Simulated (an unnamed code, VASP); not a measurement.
# SiAg2As2: VASP beside the unnamed code

```
CELL_PARAMETERS angstrom
3.84019 0.00000 0.00000
-1.92009 3.32570 0.00000
0.00000 0.00000 8.44628
ATOMIC_POSITIONS crystal
Si 0.00000 0.00000 0.00000
Ag 0.00000 0.00000 0.29836
Ag 0.00000 0.00000 0.70164
As 0.33333 0.66667 0.00000
As 0.66667 0.33333 0.00000
```

Alike in both runs: task relaxation of cell and atoms; functional PBE; k mesh 6 × 6 × 2; occupations gaussian, width 0.1 eV; no spin polarisation.

```csv
,VASP,unnamed code
version,VASP 6.6.1,unnamed code
potentials or method,"VASP PAW PBE potentials, release 64 (Si, Ag, As), cutoff 600 eV","scalar-relativistic, plane waves, PAW"
valence electrons in the cell,36,72
```

The unnamed code gave:

```
gap on the k mesh at the Fermi level, each at its own relaxed structure (eV) : none
relaxed volume (Å³/atom)                                                     : 29.37
relaxed cell length with the largest relative difference (Å)                 : 4.741
```

**Question.** Which values does VASP return?

**Answer.** gap on the k mesh at the Fermi level, each at its own relaxed structure (eV): none; relaxed volume (Å³/atom): 29.22; relaxed cell length with the largest relative difference (Å): 4.725.

A gap of «none» marks a metal or a gap that the smearing closes. VASP's potentials hold 36 valence electrons a cell and the unnamed code's 72, so a difference there can come from the potentials and not from the codes.

The k mesh is coarse, so the values compare programs but aren't converged. Noted on VASP's run: the volume moved by over 15 %.

Time and hardware:

- unnamed code: 33 s of wall time on 1 thread of an Intel Xeon 6975P-C (Granite Rapids), started by `dft run input.yaml --threads 1 --pin off --max-ram 2048MiB --backend cpu --events-out ev --progress --plain --runs-dir out`.

Each run was timed once on a shared host, so it is rough. The unnamed code's time covers its whole relaxation, of 13 steps. The unnamed code was a development build.
